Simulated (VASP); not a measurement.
# SiGe7 (P-43m) in VASP: relaxation of cell and atoms with PBEsol

Aim: the relaxation of cell and atoms of SiGe7 with PBEsol.

All numbers are computed with VASP 6.6.1; they aren't measurements. Logs are shortened: lines on timing, memory, paths and dates and some standing lists are left out, and cuts for length are marked.

### 1 The cell of the first run

It takes space group P-43m (No. 215, cubic). Conventional cell: a = 5.639 Å, b = 5.639 Å, c = 5.639 Å, α = 90.00°, β = 90.00°, γ = 90.00°. Ge (site symmetry 3m) has 1 Si at 2.41 Å and 3 Ge at 2.45 Å within 3.2 Å. Within 3.2 Å of Ge (site symmetry -42m) lie 4 Ge at 2.45 Å. Si (site symmetry -43m) has 4 Ge at 2.41 Å within 3.2 Å.

### 2 Relaxation of cell and atoms, PBEsol

Input file INCAR:

```
SYSTEM = SiGe7
PREC = Accurate
ENCUT = 500
EDIFF = 1E-7
ISMEAR = 0
SIGMA = 0.01
LREAL = .FALSE.
LASPH = .TRUE.
NELM = 120
ALGO = Normal
ISIF = 3
LWAVE = .FALSE.
LCHARG = .FALSE.
GGA = PS
IBRION = 2
NSW = 70
EDIFFG = -0.0015
GGA_COMPAT = .FALSE.
NELMIN = 4
```

Input file KPOINTS:

```
regular mesh
0
G
  6 6 6
  0 0 0
```

Input file POSCAR:

```
SiGe7
1.0
    5.6388618976      0.0000000000      0.0000000000
    0.0000000000     -5.6388618976      0.0000000000
    0.0000000000      0.0000000000     -5.6388618976
Ge Si
7 1
Direct
    0.7470632316      0.7470632316      0.7470632316
    0.2529367684      0.2529367684      0.7470632316
    0.2529367684      0.7470632316      0.2529367684
    0.7470632316      0.2529367684      0.2529367684
    0.5000000000      0.0000000000      0.0000000000
    0.0000000000      0.5000000000      0.0000000000
    0.0000000000      0.0000000000      0.5000000000
    0.5000000000      0.5000000000      0.5000000000
```

Potentials or basis: VASP PAW PBE potentials, release 64 (Ge_d, Si).

On the command line:

```bash
> cat potpaw_PBE.64/Ge_d/POTCAR potpaw_PBE.64/Si/POTCAR > POTCAR
> mpirun -np 1 vasp_std > vasp.out
```

OUTCAR:

```text
SYSTEM = SiGe7
   PREC = Accurate
   ENCUT = 500
   EDIFF = 1E-7
   ISMEAR = 0
   LREAL = .FALSE.
   LASPH = .TRUE.
   NELM = 120
   ISIF = 3
   GGA = PS
   IBRION = 2
   NSW = 70
   EDIFFG = -0.0015
   NELMIN = 4

 ion  position               nearest neighbor table
   1  0.747  0.747  0.747-   8 2.41   6 2.45   7 2.45   5 2.45
   2  0.253  0.253  0.747-   8 2.41   6 2.45   7 2.45   5 2.45
   3  0.253  0.747  0.253-   8 2.41   6 2.45   7 2.45   5 2.45
   4  0.747  0.253  0.253-   8 2.41   6 2.45   7 2.45   5 2.45
   5  0.500  0.000  0.000-   1 2.45   2 2.45   3 2.45   4 2.45
   6  0.000  0.500  0.000-   1 2.45   2 2.45   3 2.45   4 2.45
   7  0.000  0.000  0.500-   1 2.45   2 2.45   3 2.45   4 2.45
   8  0.500  0.500  0.500-   1 2.41   2 2.41   3 2.41   4 2.41

  LATTYP: Found a simple cubic cell.
 ALAT       =     5.6388618976

  Lattice vectors:

 A1 = (   5.6388618976,   0.0000000000,   0.0000000000)
 A2 = (   0.0000000000,  -5.6388618976,   0.0000000000)
 A3 = (   0.0000000000,   0.0000000000,  -5.6388618976)

Analysis of symmetry for initial positions (statically):
=====================================================================
 Subroutine PRICEL returns:
 Original cell was already a primitive cell.

 Routine SETGRP: Setting up the symmetry group for a
 simple cubic supercell.

 Subroutine GETGRP returns: Found 24 space group operations
 (whereof 24 operations were pure point group operations)
 out of a pool of 48 trial point group operations.

The static configuration has the point symmetry T_d .

Analysis of symmetry for dynamics (positions and initial velocities):
=====================================================================
 Subroutine PRICEL returns:
 Original cell was already a primitive cell.

 Routine SETGRP: Setting up the symmetry group for a
 simple cubic supercell.

 Subroutine GETGRP returns: Found 24 space group operations
 (whereof 24 operations were pure point group operations)
 out of a pool of 48 trial point group operations.

The dynamic configuration has the point symmetry T_d .

 Subroutine INISYM returns: Found 24 space group operations
 (whereof 24 operations are pure point group operations),
 and found     1 'primitive' translations

----------------------------------------------------------------------------------------

                                     Primitive cell

  volume of cell :     179.2976

  direct lattice vectors                    reciprocal lattice vectors
[... 85 lines left out ...]
   PREC   = accura    normal or accurate (medium, high low for compatibility)
   ISTART =      0    job   : 0-new  1-cont  2-samecut
   ICHARG =      2    charge: 1-file 2-atom 10-const
   ISPIN  =      1    spin polarized calculation?
   LNONCOLLINEAR =      F non collinear calculations
   LSORBIT =      F    spin-orbit coupling
   LASPH  =      T    aspherical Exc in radial PAW
   ENCUT  =  500.0 eV  36.75 Ry    6.06 a.u.  10.28 10.28 10.28*2*pi/ulx,y,z
   NELM   =    120;   NELMIN=  4; NELMDL= -5     # of ELM steps
   EDIFF  = 0.1E-06   stopping-criterion for ELM
   LREAL  =      F    real-space projection
   EDIFFG = -.2E-02   stopping-criterion for IOM
   NSW    =     70    number of steps for IOM
   IBRION =      2    ionic relax: 0-MD 1-quasi-New 2-CG
   NFREE  =      1    steps in history (QN), initial steepest desc. (CG)
   ISIF   =      3    stress and relaxation
   ISYM   =      2    0-nonsym 1-usesym 2-fastsym
   POTIM  = 0.5000    time-step for ionic-motion
   TEBEG  =    0.0;   TEEND  =   0.0 temperature during run
   PSTRESS=    0.0 pullay stress
   NELECT =     102.0000    total number of electrons
   NUPDOWN=      -1.0000    fix difference up-down
   EMIN   =  10.00;   EMAX   =-10.00  energy-range for DOS
   EFERMI =   0.00;   METHOD = LEGACY
   ISMEAR =     0;   SIGMA  =   0.01  broadening in eV -4-tet -1-fermi 0-gaus
   EFERMI_NEDOS =   21; number of points for ismear=-14 and -15
   IALGO  =     38    algorithm
   IMIX   =      4    mixing-type and parameters
     AMIX     =   0.40;   BMIX     =  1.00
     AMIX_MAG =   1.60;   BMIX_MAG =  1.00
  volume/ion in A,a.u.               =      22.41       151.24
  Fermi-wavevector in a.u.,A,eV,Ry     =   1.356491  2.563395 25.035625  1.840067
  Thomas-Fermi vector in A             =   2.483489
   LORBIT       =      0    0 simple, 1 ext, 2 COOP (PROOUT), +10 PAW based schemes
   GGA     = PS    functional components
   LHFCALC =     F    Hartree Fock is set to
   AEXX    =    0.0000 exact exchange contribution
   IVDW    =     0    specifies the selected vdW correction
   LEPSILON=     F    determine dielectric tensor
   LRPA    =     F    only Hartree local field effects (RPA)
 conjugate gradient relaxation of ions
 non-spin polarized calculation
 Gauss-broadening in eV      SIGMA  =   0.01
  energy-cutoff  :      500.00
  volume of cell :      179.30
 maximum number of plane-waves:      4632
 NGX is ok and might be reduce to    42
   NGX = 21   NGY = 21   NGZ = 21

--------------------------------------- Ionic step        1  -------------------------------------------

 number of electron     101.9999895 magnetization

 Free energy of the ion-electron system (eV)
  ---------------------------------------------------
  ext. energy  EPLUGINS =         0.00000000
  ---------------------------------------------------
  free energy    TOTEN  =       -40.25814882 eV

  energy without entropy =      -40.25814882  energy(sigma->0) =      -40.25814882

------------------------ aborting loop because EDIFF is reached ----------------------------------------

  FORCE on cell =-STRESS in cart. coord.  units (eV):
  Direction    XX          YY          ZZ          XY          YZ          ZX
  --------------------------------------------------------------------------------------
  -------------------------------------------------------------------------------------
  Total       -0.1308157     -0.1308157     -0.1308157      0.0000000     -0.0000000     -0.0000000
  in kB       -1.1689506     -1.1689506     -1.1689506      0.0000000     -0.0000000     -0.0000000
  external PRESSURE =      -1.1689506 kB  Pullay stress =       0.0000000 kB
[... 113 lines left out ...]
--------------------------------------- Ionic step        4  -------------------------------------------

 number of electron     101.9999897 magnetization

 Free energy of the ion-electron system (eV)
  ---------------------------------------------------
  ext. energy  EPLUGINS =         0.00000000
  ---------------------------------------------------
  free energy    TOTEN  =       -40.25823627 eV

  energy without entropy =      -40.25823627  energy(sigma->0) =      -40.25823627

 E-fermi :   4.9725     XC(G=0): -10.0517

 val. band max:        4.9197864339   @ k =   0.0000   0.0000   0.0000
 cond. band min:       5.0923397574   @ k =   0.5000   0.5000   0.5000
 fundamental gap:      0.1725533235
 Fermi energy:         4.9724911334

 k-point     1 :       0.0000    0.0000    0.0000
  band No.  band energies     occupation
      1     -19.7920      2.00000
      2     -19.7920      2.00000
      3     -19.7920      2.00000
      4     -19.7764      2.00000
      5     -19.7764      2.00000
      6     -19.7764      2.00000
[... 1304 lines left out ...]
  FREE ENERGIE OF THE ION-ELECTRON SYSTEM (eV)
  ---------------------------------------------------
  free  energy   TOTEN  =       -40.2582362669 eV

  energy  without entropy=      -40.2582362669  energy(sigma->0) =      -40.25823627

 reached required accuracy - stopping structural energy minimisation
```

CONTCAR:

```text
SiGe7
   1.00000000000000
     5.6364204141663867    0.0000000000000000   -0.0000000000000000
     0.0000000000000000   -5.6364204141663867    0.0000000000000000
    -0.0000000000000000    0.0000000000000000   -5.6364204141663867
  Ge              Si
     7     1
Direct
     0.7470610676750362    0.7470610676750362    0.7470610676750362
     0.2529389323249638    0.2529389323249638    0.7470610676750362
     0.2529389323249638    0.7470610676750362    0.2529389323249638
     0.7470610676750362    0.2529389323249638    0.2529389323249638
     0.5000000000000000    0.0000000000000000    0.0000000000000000
     0.0000000000000000    0.5000000000000000    0.0000000000000000
     0.0000000000000000    0.0000000000000000    0.5000000000000000
     0.5000000000000000    0.5000000000000000    0.5000000000000000

  0.00000000E+00  0.00000000E+00  0.00000000E+00
  0.00000000E+00  0.00000000E+00  0.00000000E+00
  0.00000000E+00  0.00000000E+00  0.00000000E+00
  0.00000000E+00  0.00000000E+00  0.00000000E+00
  0.00000000E+00  0.00000000E+00  0.00000000E+00
  0.00000000E+00  0.00000000E+00  0.00000000E+00
  0.00000000E+00  0.00000000E+00  0.00000000E+00
  0.00000000E+00  0.00000000E+00  0.00000000E+00
```

It took 17 min on 1 thread of Intel Xeon 8259CL, shared host; peak memory 0.35 GiB.

Results:

```
Free energy                           : -40.2582 eV
Relaxed volume                        : 22.38 Å³/atom
Relaxed cell                          : a = 5.636 Å, b = 5.636 Å, c = 5.636 Å, α = 90.00°, β = 90.00°, γ = 90.00°
Space group after relaxing (to 0.1 Å) : P-43m (No. 215)
Energy gained by relaxing             : 0.0 meV/atom
Ionic steps                           : 4
Pressure after relaxing               : 0.0 GPa
Band gap on the k mesh                : 0.17 eV (least direct gap 0.35 eV)
```

Final structure:
```yaml
crystal:
  lattice:
    - [5.63642, 0.00000, 0.00000]
    - [0.00000, -5.63642, 0.00000]
    - [0.00000, 0.00000, -5.63642]
  atoms:
    - { symbol: Ge, position: [0.74706, 0.74706, 0.74706] }
    - { symbol: Ge, position: [0.25294, 0.25294, 0.74706] }
    - { symbol: Ge, position: [0.25294, 0.74706, 0.25294] }
    - { symbol: Ge, position: [0.74706, 0.25294, 0.25294] }
    - { symbol: Ge, position: [0.50000, 0.00000, 0.00000] }
    - { symbol: Ge, position: [0.00000, 0.50000, 0.00000] }
    - { symbol: Ge, position: [0.00000, 0.00000, 0.50000] }
    - { symbol: Si, position: [0.50000, 0.50000, 0.50000] }
```

Caveat: the PAW data sets were made with another functional, which shifts forces and pressure a little. A k mesh can miss the band edges.
